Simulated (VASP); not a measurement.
Runs of VASP 6.6.1 on Ba. The structure is that of space group Pm-3m (No. 221), or close to it. The cells are those of the table. This isn't the form of Ba at room conditions, which is bcc.

| task | cell | cutoff (eV) | pressure (GPa) |
| --- | --- | --- | --- |
| electric field gradients | a = 3.917 Å, 1 atom | 520 | 0.3 |
| single point | a = 3.950 Å, 1 atom | 520 | 0.1 |
| electric field gradients | a = 3.950 Å, 1 atom | 520 | 0.1 |
| electric field gradients | a = 3.883 Å, 1 atom | 520 | 0.6 |
| single point | a = 3.917 Å, 1 atom | 520 | 0.3 |
| single point | a = 4.015 Å, 1 atom | 520 | (a) |
| single point | a = 3.983 Å, 1 atom | 520 | -0.1 |
| relaxation of cell and atoms | relaxed from a = 3.220 Å, 1 atom | 600 | 0.0 |

Alike in all rows: level PBE; potentials or basis VASP PAW PBE potentials, release 64 (Ba_sv); no spin polarisation; k mesh 13 × 13 × 13; smearing fermi-dirac 0.05 eV.

Task: Estimate the missing entries.

Result: (a) -0.2.

Run times: 8 timed runs behind this took 35 s to 4.3 min of wall time each (median 40 s), on one MPI rank of Intel Xeon Platinum 8259CL (Skylake/Cascade Lake). The hosts were shared with other jobs.
